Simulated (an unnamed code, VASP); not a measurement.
## Two plane-wave programs on Cr

```xyz
3
Lattice="4.4184 0.0000 0.0000 -2.2092 3.8265 0.0000 0.0000 0.0000 2.3886" Properties=species:S:1:pos:R:3 pbc="T T T"
Cr   -2.2092    3.8265    0.0000
Cr    0.0000    2.5510    1.1943
Cr    2.2092    1.2755    1.1943
```

Alike in both runs: task single point; functional revPBE; k mesh 10 × 10 × 15; occupations fermi-dirac, width 0.05 eV; collinear spin.

|  | VASP | unnamed code |
| --- | --- | --- |
| version | VASP 6.6.1 | unnamed code |
| potentials or method | VASP PAW PBE potentials, release 64 (Cr_pv) | plane waves (420 eV) with PAW, scalar-relativistic |
| plane-wave cutoff (eV) | 520 | 420 |
| valence electrons in the cell | 36 | 42 |

|  | VASP | unnamed code | unnamed code less VASP |
| --- | --- | --- | --- |
| pressure (GPa) | -20.2 | -19.7 | +0.55 |
| traceless stress, the component that is largest in VASP (GPa) | -0.73 | -0.73 | +0.005 |
| net moment per atom (μB) | 0.00 | 0.14 | +0.139 |
| size of the moment on the site where the two differ most (μB) | 0.00 | 0.31 | +0.310 |

The net moments are unlike, so the other rows may belong to different states. VASP's potentials were made for PBE, not for revPBE. Site moments also hang on the region over which each program counts them. VASP's potentials hold 36 valence electrons a cell and the unnamed code's 42, so a difference there can come from the potentials and not from the codes. The unnamed code's warnings: spin hold released.
